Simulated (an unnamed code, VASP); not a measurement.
CuO in VASP and in the unnamed code

File INCAR:

```
PREC = Accurate
ENCUT = 820
EDIFF = 1E-6
ISMEAR = 0
SIGMA = 0.05
LREAL = False
LASPH = True
NELM = 200
ALGO = Normal
ISIF = 2
LWAVE = False
LCHARG = False
LMAXMIX = 4
LDAU = True
LDAUTYPE = 2
LDAUL = 2 -1
LDAUU = 8 0
LDAUJ = 0 0
LDAUPRINT = 1
GGA = CA
NBANDS = 20
GGA_COMPAT = False
```

KPOINTS

```
regular mesh
0
Gamma
  7 7 7
```

The input POSCAR:

```
CuO
1.0
    2.5525506100      0.0000000000      0.0000000000
    0.0000000000      2.5525506100      0.0000000000
    0.0000000000      0.0000000000      2.5525506100
Cu O
1 1
Direct
    0.0000000000      0.0000000000      0.0000000000
    0.5000000000      0.5000000000      0.5000000000
```

Input for the unnamed code:

```yaml
crystal:
  lattice:
    - [2.55255061, 0.0, 0.0]
    - [0.0, 2.55255061, 0.0]
    - [0.0, 0.0, 2.55255061]
  atoms:
    - { symbol: Cu, position: [0.0, 0.0, 0.0] }
    - { symbol: O, position: [0.5, 0.5, 0.5] }
basis:
  ecutwfc: 420
  ecutrho_ratio: 4
kpoints:
  mp_grid: { grid: [7, 7, 7] }
hamiltonian:
  xc: lda
  hubbard: { sites: [{ site: 0, l: d, u_eff: 8.0 }] }
scf:
  occupations: { method: gaussian, width: 0.05 }
  lower_state_search: "off"
  max_iter: 150
output:
  forces: true
  stress: true
  eigenvalues: true
  populations: true
  hubbard: { sites: [{ site: 0, l: d }] }
```

Alike in both runs: task single point; functional LDA; k mesh 7 × 7 × 7; occupations gaussian, width 0.05 eV; no spin polarisation; Hubbard terms Cu d U = 8.0 eV.

|  | VASP | unnamed code |
| --- | --- | --- |
| version | VASP 6.6.1 | unnamed code |
| potentials or method | VASP PAW LDA potentials, release 64 (Cu_sv_GW, O) | scalar-relativistic, plane waves, PAW |
| plane-wave cutoff (eV) | 820 | 420 |
| valence electrons in the cell | 25 | 25 |

The unnamed code gave:

- gap on the k mesh at the Fermi level (eV): none
- pressure (GPa): 7.5

Task: Estimate VASP's values.

Result: gap on the k mesh at the Fermi level (eV): none; pressure (GPa): -3.2.

LDA's correlation is that of Perdew and Zunger in VASP and of Perdew and Wang (1992) in the unnamed code. The programs project onto different local orbitals, so the same U acts differently, and such runs can settle in different states. A gap of «none» marks a metal or a gap that the smearing closes. The unnamed code's warnings: filled band counts differ across k points.

How long it took:

|  | VASP | unnamed code |
| --- | --- | --- |
| wall time | not given | 0.91 s |
| run on | 1 core | 2 threads |
| processor | AMD EPYC 7R43 (Zen 3) | Arm Neoverse V1 |
| launch command | `mpirun -np 1 vasp_std > vasp.out` | `dft run input.yaml --threads 2 --pin off --max-ram 3072MiB --backend cpu --events-out ev --progress --plain --runs-dir out` |

Each time is that of a single run on a host shared with other jobs, which can slow it. A run may also have computed things that aren't shown. The unnamed code was a development build.
